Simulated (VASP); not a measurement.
# Si16C17 (a cell with a defect) in VASP: further runs, part 2 of 2

VASP 6.6.1. Earlier steps stand in the parts before.

**4. Relaxation of the atoms, PBE (with an interstitial atom)**

INCAR

```
  ALGO = Normal
  EDIFF = 1E-7
  EDIFFG = -0.02
  ENCUT = 520
  GGA = PE
  IBRION = 2
  ISIF = 2
  ISMEAR = 0
  KPAR = 2
  LASPH = T
  LCHARG = F
  LREAL = Auto
  LWAVE = F
  NELM = 100
  NSW = 80
  PREC = Accurate
  SIGMA = 0.02
```

KPOINTS

```
Automatic mesh
0
Gamma
  2 2 2
  0.5 0.5 0.5
```

POSCAR

```
Si16C17
1.0
    4.3797259441      4.3797259441      4.3797259441
   -4.3797259441      4.3797259441     -4.3797259441
   -4.3797259441     -4.3797259441      4.3797259441
Si C
16 17
Direct
    0.2500000000      0.0000000000      0.0000000000
    0.2500000000      0.7500000000      0.2500000000
    0.5000000000      0.7500000000      0.0000000000
    0.2500000000      0.5000000000      0.5000000000
    0.5000000000      0.5000000000      0.2500000000
    0.7500000000      0.5000000000      0.0000000000
    0.2500000000      0.2500000000      0.7500000000
    0.5000000000      0.2500000000      0.5000000000
    0.7500000000      0.2500000000      0.2500000000
    0.0000000000      0.2500000000      0.0000000000
    0.5000000000      0.0000000000      0.7500000000
    0.7500000000      0.0000000000      0.5000000000
    0.0000000000      0.0000000000      0.2500000000
    0.7500000000      0.7500000000      0.7500000000
    0.0000000000      0.7500000000      0.5000000000
    0.0000000000      0.5000000000      0.7500000000
    0.5000000000      0.2500000000      0.2500000000
    0.5000000000      0.0000000000      0.5000000000
    0.7500000000      0.0000000000      0.2500000000
    0.5000000000      0.7500000000      0.7500000000
    0.7500000000      0.7500000000      0.5000000000
    0.0000000000      0.7500000000      0.2500000000
    0.5000000000      0.5000000000      0.0000000000
    0.7500000000      0.5000000000      0.7500000000
    0.0000000000      0.5000000000      0.5000000000
    0.2500000000      0.5000000000      0.2500000000
    0.7500000000      0.2500000000      0.0000000000
    0.0000000000      0.2500000000      0.7500000000
    0.2500000000      0.2500000000      0.5000000000
    0.0000000000      0.0000000000      0.0000000000
    0.2500000000      0.0000000000      0.7500000000
    0.2500000000      0.7500000000      0.0000000000
    0.4716759314     -0.0331584394     -0.0144857876
```

Potentials or basis: VASP PAW PBE potentials, release 64 (Si, C).

On the command line:

```bash
cat potpaw_PBE.64/Si/POTCAR potpaw_PBE.64/C/POTCAR > POTCAR
mpirun -np 2 vasp_std > vasp.out
```

OUTCAR:

```text
EDIFF = 1E-7
   EDIFFG = -0.02
   ENCUT = 520
   GGA = PE
   IBRION = 2
   ISIF = 2
   ISMEAR = 0
   LASPH = T
   LREAL = Auto
   NELM = 100
   NSW = 80
   PREC = Accurate

 ion  position               nearest neighbor table
   1  0.250  0.000  0.000-  33 1.81  30 1.90  31 1.90  32 1.90  17 1.90  11 3.10  13 3.10   2 3.10
                             3 3.10   7 3.10   8 3.10  10 3.10  15 3.10   9 3.10   5 3.10  16 3.10
   2  0.250  0.750  0.250-  18 1.90  22 1.90  26 1.90  32 1.90  11 3.10  13 3.10  15 3.10   1 3.10
                             3 3.10   4 3.10   5 3.10  16 3.10  12 3.10   8 3.10  10 3.10   6 3.10
   3  0.500  0.750  0.000-  33 1.76  20 1.90  23 1.90  32 1.90  19 1.90  12 3.10  14 3.10   1 3.10
                             2 3.10   5 3.10   6 3.10  11 3.10   4 3.10  13 3.10   9 3.10   7 3.10
   4  0.250  0.500  0.500-  20 1.90  25 1.90  26 1.90  29 1.90   8 3.10  15 3.10  16 3.10   2 3.10
                             3 3.10   5 3.10   7 3.10  10 3.10  14 3.10  11 3.10  13 3.10   9 3.10
   5  0.500  0.500  0.250-  17 1.90  21 1.90  23 1.90  26 1.90   8 3.10   9 3.10  14 3.10   2 3.10
                             3 3.10   4 3.10   6 3.10   7 3.10  15 3.10  12 3.10   1 3.10  10 3.10
   6  0.750  0.500  0.000-  22 1.90  23 1.90  24 1.90  27 1.90  14 3.10  15 3.10  16 3.10   3 3.10
                             5 3.10   9 3.10  10 3.10   8 3.10   2 3.10  13 3.10  11 3.10   7 3.10
   7  0.250  0.250  0.750-  23 1.90  28 1.90  29 1.90  31 1.90  10 3.10  11 3.10  16 3.10   1 3.10
                             4 3.10   5 3.10   8 3.10  13 3.10   6 3.10   3 3.10  15 3.10  12 3.10
   8  0.500  0.250  0.500-  17 1.90  18 1.90  24 1.90  29 1.90   9 3.10  11 3.10  12 3.10   4 3.10
                             5 3.10   6 3.10   7 3.10   1 3.10  16 3.10  14 3.10   2 3.10  13 3.10
   9  0.750  0.250  0.250-  17 1.90  19 1.90  25 1.90  27 1.90  33 2.09  13 3.10  16 3.10   5 3.10
[... 15 lines left out ...]
  17  0.500  0.250  0.250-   1 1.90   5 1.90   8 1.90   9 1.90
  18  0.500  0.000  0.500-   2 1.90   8 1.90  11 1.90  12 1.90
  19  0.750  0.000  0.250-   3 1.90   9 1.90  12 1.90  13 1.90
  20  0.500  0.750  0.750-   3 1.90   4 1.90  11 1.90  14 1.90
  21  0.750  0.750  0.500-   5 1.90  12 1.90  14 1.90  15 1.90
  22  0.000  0.750  0.250-   2 1.90   6 1.90  13 1.90  15 1.90
  23  0.500  0.500  0.000-   3 1.90   5 1.90   6 1.90   7 1.90
  24  0.750  0.500  0.750-   6 1.90   8 1.90  14 1.90  16 1.90
  25  0.000  0.500  0.500-   4 1.90   9 1.90  15 1.90  16 1.90
  26  0.250  0.500  0.250-   2 1.90   4 1.90   5 1.90  10 1.90
  27  0.750  0.250  0.000-   6 1.90   9 1.90  10 1.90  11 1.90
  28  0.000  0.250  0.750-   7 1.90  10 1.90  12 1.90  16 1.90
  29  0.250  0.250  0.500-   4 1.90   7 1.90   8 1.90  13 1.90
  30  0.000  0.000  0.000-   1 1.90  10 1.90  13 1.90  14 1.90
  31  0.250  0.000  0.750-   1 1.90   7 1.90  11 1.90  15 1.90
  32  0.250  0.750  0.000-   1 1.90   2 1.90   3 1.90  16 1.90  33 1.99
  33  0.472  0.967  0.986-   3 1.76   1 1.81  11 1.95  32 1.99   9 2.09

  LATTYP: Found a body centered cubic cell.
 ALAT       =     8.7594518882

  Lattice vectors:

 A1 = (   4.3797259441,   4.3797259441,   4.3797259441)
 A2 = (  -4.3797259441,   4.3797259441,  -4.3797259441)
 A3 = (  -4.3797259441,  -4.3797259441,   4.3797259441)

Analysis of symmetry for initial positions (statically):
=====================================================================
 Subroutine PRICEL returns:
 Original cell was already a primitive cell.

 Routine SETGRP: Setting up the symmetry group for a
 body centered cubic supercell.

 Subroutine GETGRP returns: Found  1 space group operations
 (whereof  1 operations were pure point group operations)
 out of a pool of 48 trial point group operations.

The static configuration has the point symmetry C_1 .

Analysis of symmetry for dynamics (positions and initial velocities):
=====================================================================
[... 156 lines left out ...]
   NFREE  =      1    steps in history (QN), initial steepest desc. (CG)
   ISIF   =      2    stress and relaxation
   ISYM   =      2    0-nonsym 1-usesym 2-fastsym
   POTIM  = 0.5000    time-step for ionic-motion
   TEBEG  =    0.0;   TEEND  =   0.0 temperature during run
   PSTRESS=    0.0 pullay stress
   NELECT =     132.0000    total number of electrons
   NUPDOWN=      -1.0000    fix difference up-down
   EMIN   =  10.00;   EMAX   =-10.00  energy-range for DOS
   EFERMI =   0.00;   METHOD = LEGACY
   ISMEAR =     0;   SIGMA  =   0.02  broadening in eV -4-tet -1-fermi 0-gaus
   EFERMI_NEDOS =   21; number of points for ismear=-14 and -15
   IALGO  =     38    algorithm
   IMIX   =      4    mixing-type and parameters
     AMIX     =   0.40;   BMIX     =  1.00
     AMIX_MAG =   1.60;   BMIX_MAG =  1.00
  volume/ion in A,a.u.               =      10.18        68.72
  Fermi-wavevector in a.u.,A,eV,Ry     =   1.198945  2.265677 19.557950  1.437469
  Thomas-Fermi vector in A             =   2.334821
   LORBIT       =      0    0 simple, 1 ext, 2 COOP (PROOUT), +10 PAW based schemes
   GGA     = PE    functional components
   LHFCALC =     F    Hartree Fock is set to
   AEXX    =    0.0000 exact exchange contribution
   IVDW    =     0    specifies the selected vdW correction
   LEPSILON=     F    determine dielectric tensor
   LRPA    =     F    only Hartree local field effects (RPA)
 conjugate gradient relaxation of ions
 non-spin polarized calculation
 Gauss-broadening in eV      SIGMA  =   0.02
  energy-cutoff  :      520.00
  volume of cell :      336.05
 maximum number of plane-waves:      9092
   NGX = 29   NGY = 29   NGZ = 29

--------------------------------------- Ionic step        1  -------------------------------------------

 number of electron     131.9999987 magnetization

 Free energy of the ion-electron system (eV)
  ---------------------------------------------------
  ext. energy  EPLUGINS =         0.00000000
  ---------------------------------------------------
  free energy    TOTEN  =      -239.97795707 eV

  energy without entropy =     -239.97648907  energy(sigma->0) =     -239.97722307

------------------------ aborting loop because EDIFF is reached ----------------------------------------

  FORCE on cell =-STRESS in cart. coord.  units (eV):
  Direction    XX          YY          ZZ          XY          YZ          ZX
  --------------------------------------------------------------------------------------
  -------------------------------------------------------------------------------------
  Total       15.4840267      4.7602049     17.5787979      0.5648034     -0.9215012      0.9465442
  in kB       73.8233410     22.6952740     83.8106011      2.6928186     -4.3934499      4.5128477
  external PRESSURE =      60.1097387 kB  Pullay stress =       0.0000000 kB
[... 182 lines left out ...]
  FREE ENERGIE OF THE ION-ELECTRON SYSTEM (eV)
  ---------------------------------------------------
  free  energy   TOTEN  =      -241.0632755858 eV

  energy  without entropy=     -241.0632755858  energy(sigma->0) =     -241.06327559

[... ionic steps 4 to 37 ...]

--------------------------------------- Ionic step       38  -------------------------------------------

 number of electron     132.0000001 magnetization

------------------------ aborting loop because EDIFF is reached ----------------------------------------
[... 129 lines left out ...]
--------------------------------------- Ionic step       40  -------------------------------------------

 number of electron     132.0000001 magnetization

 Free energy of the ion-electron system (eV)
  ---------------------------------------------------
  ext. energy  EPLUGINS =         0.00000000
  ---------------------------------------------------
  free energy    TOTEN  =      -243.64853659 eV

  energy without entropy =     -243.64853659  energy(sigma->0) =     -243.64853659

 E-fermi :   9.3714     XC(G=0): -11.3991

 val. band max:        9.2235950064   @ k =  -0.2500   0.2500   0.2500
 cond. band min:       9.7402049768   @ k =   0.2500   0.2500   0.2500
 fundamental gap:      0.5166099704
 Fermi energy:         9.3713965173

 k-point     1 :       0.2500    0.2500    0.2500
  band No.  band energies     occupation
      1      -7.5770      2.00000
      2      -6.2564      2.00000
      3      -6.1233      2.00000
      4      -6.0993      2.00000
      5      -5.0031      2.00000
      6      -3.6651      2.00000
[... 313 lines left out ...]
     77      13.3554      0.00000
     78      13.5715      0.00000
 [bands above 78 left out]

------------------------ aborting loop because EDIFF is reached ----------------------------------------

  FORCE on cell =-STRESS in cart. coord.  units (eV):
  Direction    XX          YY          ZZ          XY          YZ          ZX
  --------------------------------------------------------------------------------------
  -------------------------------------------------------------------------------------
  Total       15.4718432     12.5618008     15.4721945      4.4859144      4.5067433      8.8721347
  in kB       73.7652533     59.8910166     73.7669283     21.3875366     21.4868428     42.2997605
  external PRESSURE =      69.1410661 kB  Pullay stress =       0.0000000 kB
[... 48 lines left out ...]
  FREE ENERGIE OF THE ION-ELECTRON SYSTEM (eV)
  ---------------------------------------------------
  free  energy   TOTEN  =      -243.6485365889 eV

  energy  without entropy=     -243.6485365889  energy(sigma->0) =     -243.64853659

 reached required accuracy - stopping structural energy minimisation
```

Run time: 22 min. Hardware: 2 MPI ranks of Intel Xeon Platinum 8559C (Emerald Rapids), shared host; peak memory 0.46 GiB.

Results:

```yaml
Free_energy: -243.6485 eV
Energy_gained_by_relaxing: 111.2 meV/atom
Ionic_steps: 40
Pressure_after_relaxing: 6.9 GPa
Largest_force_after_relaxing: 0.014 eV/Å
Band_gap_on_the_k_mesh: 0.52 eV
```

Forces on the atoms (eV/Å):
```
Si  -0.001  0.001 -0.001
Si   0.006  0.000 -0.002
Si   0.003  0.003  0.001
Si   0.000  0.000  0.000
Si  -0.003 -0.001 -0.001
Si  -0.001  0.002 -0.001
Si  -0.001  0.000 -0.005
Si   0.002  0.000  0.003
Si   0.001 -0.001  0.002
Si  -0.002 -0.001 -0.002
Si   0.000 -0.002  0.001
Si   0.000 -0.001  0.001
Si   0.002 -0.006  0.001
Si   0.002 -0.003  0.002
Si   0.003  0.001  0.001
Si  -0.004  0.002  0.006
C   -0.003  0.002 -0.001
C   -0.002  0.000  0.000
C    0.001  0.002 -0.001
C    0.000  0.002 -0.002
C    0.004  0.001 -0.004
C   -0.004 -0.002 -0.001
C    0.002 -0.004  0.000
C    0.001  0.001 -0.003
C   -0.003 -0.001  0.000
C    0.004 -0.003  0.002
C   -0.001  0.003  0.001
C    0.001 -0.003  0.000
C   -0.001 -0.003  0.002
C   -0.001 -0.002 -0.001
C   -0.001  0.001 -0.004
C    0.004  0.010  0.010
C   -0.006  0.005 -0.007
```

The path:
| step | energy change (eV) | largest force (eV/Å) | pressure (GPa) |
| --- | --- | --- | --- |
| 1 | 0.0000 | 2.8458 | 6.01 |
| 2 | -1.0553 | 3.0942 | 5.15 |
| 3 | -1.0853 | 3.0765 | 5.11 |
| 4 | -1.7876 | 1.7120 | 5.20 |
| 5 | -1.8045 | 1.3996 | 5.28 |
| 6 | -2.1130 | 1.6746 | 5.15 |
| 7 | -2.1133 | 1.6184 | 5.14 |
| 8 | -2.3327 | 1.4424 | 5.61 |
| 9 | -2.3345 | 1.3045 | 5.56 |
| 10 | -2.4881 | 1.7396 | 6.11 |
| 11 | -2.4887 | 1.8617 | 6.15 |
| 12 | -2.6316 | 1.9308 | 6.41 |
| 13 | -2.9039 | 1.8489 | 7.00 |
| 14 | -3.1261 | 1.3558 | 6.85 |
| 15 | -3.1986 | 1.5423 | 6.69 |
| 16 | -3.3635 | 1.0388 | 6.77 |
| 17 | -3.4772 | 2.0836 | 7.06 |
| 18 | -3.5605 | 0.6382 | 6.94 |
| 19 | -3.5626 | 0.6634 | 6.93 |
| 20 | -3.6073 | 0.4207 | 6.91 |
| 21 | -3.6351 | 0.4512 | 6.90 |
| 22 | -3.6486 | 0.2367 | 6.93 |
| 23 | -3.6536 | 0.3845 | 6.96 |
| 24 | -3.6602 | 0.3387 | 7.00 |
| 25 | -3.6602 | 0.3425 | 7.00 |
| 26 | -3.6653 | 0.0956 | 6.94 |
| 27 | -3.6657 | 0.1223 | 6.92 |
| 28 | -3.6677 | 0.0620 | 6.93 |
| 29 | -3.6684 | 0.0796 | 6.94 |
| 30 | -3.6695 | 0.0739 | 6.92 |
| 31 | -3.6696 | 0.1340 | 6.92 |
| 32 | -3.6700 | 0.1169 | 6.92 |
| 33 | -3.6701 | 0.0495 | 6.92 |
| 34 | -3.6703 | 0.0242 | 6.92 |
| 35 | -3.6704 | 0.0283 | 6.92 |
| 36 | -3.6705 | 0.0219 | 6.92 |
| 37 | -3.6705 | 0.0331 | 6.92 |
| 38 | -3.6705 | 0.0388 | 6.91 |
| 39 | -3.6706 | 0.0330 | 6.91 |
| 40 | -3.6706 | 0.0143 | 6.91 |

Final structure:
```
Si C
1.0
     4.37973    4.37973    4.37973
    -4.37973    4.37973   -4.37973
    -4.37973   -4.37973    4.37973
Si C
16 17
Direct
  0.25312 0.01577 0.99954
  0.24321 0.74977 0.25894
  0.56385 0.75409 0.99961
  0.25426 0.50258 0.49962
  0.50433 0.50722 0.25205
  0.75443 0.49850 0.99959
  0.25188 0.25474 0.74710
  0.50048 0.25316 0.49815
  0.74988 0.25080 0.24799
  0.00048 0.25684 0.99957
  0.50145 0.00239 0.75108
  0.75419 0.00248 0.49951
  0.01490 0.00972 0.25310
  0.76137 0.75618 0.74609
  0.00187 0.75453 0.50095
  0.98373 0.49025 0.74005
  0.50414 0.26074 0.25469
  0.50125 0.00181 0.49658
  0.77465 0.01371 0.26183
  0.51242 0.75151 0.73737
  0.75493 0.75452 0.49756
  0.99776 0.75295 0.25230
  0.50654 0.49749 0.99960
  0.74501 0.50019 0.74686
  0.00420 0.50475 0.50248
  0.25229 0.50408 0.24929
  0.75128 0.25200 0.99955
  0.00257 0.25429 0.74984
  0.25698 0.25661 0.50161
  0.00134 0.01309 0.99958
  0.24901 0.00558 0.74441
  0.18686 0.74909 0.99945
  0.37702 0.83542 0.99956
```

Caveat: the cell differs from its parent crystal (with an interstitial atom).

**5. The runs side by side**

| task | cell | gap on the mesh (eV) | pressure (GPa) | largest force (eV/Å) |
| --- | --- | --- | --- | --- |
| single point | as given, atomic positions A | 0.61 | 6.8 | 0.23 |
| single point | as given, atomic positions B | 0.81 | 6.5 | 0.53 |
| relaxation of the atoms | atoms relaxed, atomic positions C | 0.52 | 6.9 | 0.01 |

Alike in all rows: level PBE; potentials or basis VASP PAW PBE potentials, release 64 (Si, C); no spin polarisation; k mesh 2 × 2 × 2, shifted; cutoff (eV) 520; smearing gaussian 0.02 eV.

Absolute energies hang on the potentials; compare differences alone.
